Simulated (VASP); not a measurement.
# SiNi: single point with PBE

SiNi:

```
CELL_PARAMETERS angstrom
5.17310 0.00000 0.00000
0.00000 3.33810 0.00000
0.00000 0.00000 5.60490
ATOMIC_POSITIONS crystal
Si 0.32126 0.75000 0.08263
Si 0.17874 0.25000 0.58263
Si 0.82126 0.75000 0.41737
Si 0.67874 0.25000 0.91737
Ni 0.00798 0.25000 0.18762
Ni 0.49202 0.75000 0.68762
Ni 0.50798 0.25000 0.31238
Ni 0.99202 0.75000 0.81238
```

```json
{
 "Program": "VASP 6.6.1",
 "Task": "single point",
 "Functional": "PBE",
 "Potentials or basis": "VASP PAW PBE potentials, release 64 (Si, Ni)",
 "Cutoff": "520 eV",
 "k mesh": "9 × 14 × 9",
 "Occupations": "fermi-dirac, width 0.05 eV",
 "Spin": "collinear spin, ferromagnetic start",
 "Starting moments": "[0.0, 0.0, 0.0, 0.0, 1.5, 1.5, 1.5, 1.5] μB",
 "Dipole correction": "no",
 "Further INCAR settings": "ALGO = Normal; EDIFF = 1e-06; NBANDS = 42"
}
```

```yaml
Pressure: 1.9 GPa
Largest_force: 0.032 eV/Å
Band_gap_on_the_k_mesh: zero (filled and empty bands overlap)
Net_moment: 0.00 μB per cell
Valence_electrons_inside_the_program's_atomic_spheres: Si 1.61; Ni 9.59
```

Forces in eV/Å, atoms in the order of the input:
```
Si   0.001  0.000  0.018
Si  -0.001  0.000  0.018
Si   0.001  0.000 -0.018
Si  -0.001  0.000 -0.018
Ni   0.030  0.000  0.011
Ni  -0.030  0.000  0.011
Ni   0.030  0.000 -0.011
Ni  -0.030  0.000 -0.011
```

Stress tensor (GPa, compression positive):
```
2.02 0.00 0.00
0.00 1.81 0.00
0.00 0.00 1.79
```

Levels at points of the mesh, in eV from the Fermi level:
Spin up:
```
           k point  band 25  band 26  band 27  band 28  band 29  band 30  band 31  band 32
(0.00, 0.00, 0.00)    -1.87    -1.19    -1.00    -0.99     0.55     1.20     3.37     4.04
(0.00, 0.50, 0.00)    -1.87    -1.87    -1.43    -1.43    -0.63    -0.63     1.98     1.98
```
Spin down:
```tsv
k point	band 26	band 27	band 28	band 29	band 30	band 31
(0.00, 0.00, 0.00)	-1.19	-1.00	-0.99	0.55	1.20	3.37
(0.00, 0.50, 0.00)	-1.87	-1.43	-1.43	-0.63	-0.63	1.98
```

Run time: 3.3 min on 4 MPI ranks on Intel(R) Xeon(R) 6975P-C (Granite Rapids), on a shared host, peak memory 1 GiB a rank.

Caveat: the moments typed at the start vanished in this run.
